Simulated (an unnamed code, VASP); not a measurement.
# One calculation of BeH2, two programs

Contents of INCAR:

```
PREC     = Accurate       # precision mode
ENCUT    = 600            # plane-wave cutoff, eV
EDIFF    = 1E-6           # SCF threshold, eV
ISMEAR   = 0              # smearing method
SIGMA    = 0.1            # smearing width, eV
LREAL    = False          # projectors in reciprocal space
LASPH    = True           # aspherical terms in the spheres
NELM     = 120            # most SCF steps
ALGO     = Normal         # electronic algorithm
ISIF     = 2              # what is computed and relaxed
LWAVE    = False          # write WAVECAR
LCHARG   = False          # write CHGCAR
GGA      = PE             # functional
NBANDS   = 13             # bands
GGA_COMPAT= False
```

File KPOINTS:

```
regular mesh
0
Gamma
  6 4 6
```

Contents of POSCAR:

```
BeH2
1.0
    1.1617713464     -2.0122469987      0.0000000000
   -3.4853140392     -2.0122469987      0.0000000000
    0.0000000000      1.3414979991     -5.0855084530
Be H
2 4
Direct
    0.2500000000      0.7500000000      0.5000000000
    0.7500000000      0.2500000000      0.5000000000
    0.6643221059      0.5547740353      0.3286442118
    0.1643221059      0.0547740353      0.3286442118
    0.8356778941      0.9452259647      0.6713557882
    0.3356778941      0.4452259647      0.6713557882
```

Input for the unnamed code:

```yaml
crystal:
  lattice:
    - [1.1617713464, -2.0122469987, 0.0]
    - [-3.4853140392, -2.0122469987, 0.0]
    - [0.0, 1.3414979991, -5.085508453]
  atoms:
    - { symbol: Be, position: [0.25, 0.75, 0.5] }
    - { symbol: Be, position: [0.75, 0.25, 0.5] }
    - { symbol: H, position: [0.6643221059, 0.5547740353, 0.3286442118] }
    - { symbol: H, position: [0.1643221059, 0.0547740353, 0.3286442118] }
    - { symbol: H, position: [0.8356778941, 0.9452259647, 0.6713557882] }
    - { symbol: H, position: [0.3356778941, 0.4452259647, 0.6713557882] }
basis:
  ecutwfc: 420
kpoints:
  mp_grid: { grid: [6, 4, 6] }
hamiltonian:
  xc: pbe
scf:
  occupations: { method: gaussian, width: 0.1 }
  lower_state_search: "off"
output:
  forces: true
  stress: true
  eigenvalues: true
```

Alike in both runs: task single point; functional PBE; k mesh 6 × 4 × 6; occupations gaussian, width 0.1 eV; no spin polarisation.

|  | VASP | unnamed code |
| --- | --- | --- |
| version | VASP 6.6.1 | unnamed code |
| potentials or method | VASP PAW PBE potentials, release 64 (Be, H), cutoff 600 eV | scalar-relativistic, plane waves, PAW |
| valence electrons in the cell | 8 | 8 |

The unnamed code gave:

| Item | Value |
| --- | --- |
| gap on the k mesh at the Fermi level (eV) | 4.67 |
| least direct gap on the mesh (eV) | 4.76 |
| pressure (GPa) | 0.0 |
| traceless stress, the component that is largest in VASP (GPa) | -0.13 |
| rms of the force components (eV/Å) | 0.005 |

Problem. What did VASP give for the same quantities?

Solution. gap on the k mesh at the Fermi level (eV): 4.67; least direct gap on the mesh (eV): 4.76; pressure (GPa): 0.0; traceless stress, the component that is largest in VASP (GPa): -0.14; rms of the force components (eV/Å): 0.006.

Atom by atom the forces differ by 0.002 eV/Å (rms over components).

The k mesh is coarse, so the values compare programs but aren't converged.

Cost of the runs:

|  | unnamed code | VASP |
| --- | --- | --- |
| wall time | 1.2 s | not given |
| run on | 1 thread | 1 core |
| processor | Intel Xeon 6975P-C (Granite Rapids) | Intel Xeon 8259CL |
| launch command | `dft run input.yaml --threads 1 --pin off --max-ram 2560MiB --backend cpu --events-out ev --progress --plain --runs-dir out` | `mpirun -np 1 vasp_std > vasp.out` |

Each run was timed once on a shared host, so it is rough. A time includes anything else that the run computed. The unnamed code was a development build. These times show the scale of the cost.
